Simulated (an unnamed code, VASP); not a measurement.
## GaSiTe3: VASP beside the unnamed code

The input INCAR:

```
SYSTEM = GaSiTe3
PREC     = Accurate       ! precision mode
ENCUT    = 500            ! plane-wave cutoff, eV
EDIFF    = 1E-6           ! SCF threshold, eV
ISMEAR   = -1             ! smearing method
SIGMA    = 0.1            ! smearing width, eV
LREAL    = .FALSE.        ! projectors in reciprocal space
LASPH    = .TRUE.         ! aspherical terms in the spheres
NELM     = 120            ! most SCF steps
ALGO     = Normal         ! electronic algorithm
ISIF     = 2              ! what is computed and relaxed
LWAVE    = .FALSE.        ! write WAVECAR
LCHARG   = .FALSE.        ! write CHGCAR
GGA      = PE             ! functional
NBANDS   = 26             ! bands
GGA_COMPAT= .FALSE.
```

File KPOINTS:

```
Automatic mesh
0
G
  3 3 3
  0 0 0
```

The input POSCAR:

```
GaSiTe3
1.0
    3.4282730000      5.9379420000      0.0000000000
   -3.4282730000      5.9379420000      0.0000000000
    0.0000000000      0.0000000000      6.9140000000
Ga Si Te
1 1 3
Direct
    0.3333000000      0.3334000000      0.4999000000
    0.0000000000      0.0000000000      0.3382000000
    0.0000000000      0.6601000000      0.2340300000
    0.3399000000      0.0000000000      0.2340300000
    0.6601000000      0.3399000000      0.2340300000
```

Input for the unnamed code:

```yaml
crystal:
  lattice:
    - [3.428273, 5.937942, 0.0]
    - [-3.428273, 5.937942, 0.0]
    - [0.0, 0.0, 6.914]
  atoms:
    - { symbol: Ga, position: [0.3333, 0.3334, 0.4999] }
    - { symbol: Si, position: [0.0, 0.0, 0.3382] }
    - { symbol: Te, position: [0.0, 0.6601, 0.23403] }
    - { symbol: Te, position: [0.3399, 0.0, 0.23403] }
    - { symbol: Te, position: [0.6601, 0.3399, 0.23403] }
  symmetry: { tolerance: 0.0003 }
kpoints:
  mp_grid: { grid: [3, 3, 3], shift: [0, 0, 0] }
magnetization:
  spin_polarized: false
scf:
  occupations: { method: fermi_dirac }
hamiltonian:
  pseudopotentials: { kind: paw }
  xc: pbe
basis:
  ecutwfc: 420
output:
  forces: true
  stress: true
  eigenvalues: true
```

Alike in both runs: task single point; functional PBE; k mesh 3 × 3 × 3; no spin polarisation.

|  | VASP | unnamed code |
| --- | --- | --- |
| version | VASP 6.6.1 | unnamed code |
| potentials or method | VASP PAW PBE potentials, release 64 (Ga_d, Si, Te), cutoff 500 eV | PAW plane waves |
| occupations | fermi-dirac, width 0.1 eV | fermi-dirac |
| valence electrons in the cell | 35 | 65 |

```tsv
	VASP	unnamed code	unnamed code less VASP
gap on the k mesh at the Fermi level (eV)	none	none	-
pressure (GPa)	0.3	0.3	-0.04
traceless stress, the component that is largest in VASP (GPa)	-1.01	-0.98	+0.029
rms of the force components (eV/Å)	0.329	0.329	-0.0008
```

Atom by atom the forces differ by 0.015 eV/Å (rms over components). A gap of «none» marks a metal or a gap that the smearing closes. VASP's potentials hold 35 valence electrons a cell and the unnamed code's 65, so a difference there can come from the potentials and not from the codes. The unnamed code's warnings: structure snapped to symmetry.

Spin-orbit coupling is off throughout.

Cost of the runs:

|  | VASP | unnamed code |
| --- | --- | --- |
| wall time | not given | 7.2 s |
| run on | 1 core | 1 thread |
| processor | Intel Xeon Platinum 8488C (Sapphire Rapids) | Arm Neoverse V2 |
| launch command | `mpirun -np 1 vasp_std > vasp.out` | `dft run input.yaml --threads 1 --pin off --max-ram 2560MiB --backend cpu --events-out ev --progress --plain --runs-dir out` |

Each run was timed once on a shared host, so it is rough. A time includes anything else that the run computed. The unnamed code was a development build. These times show the scale of the cost.
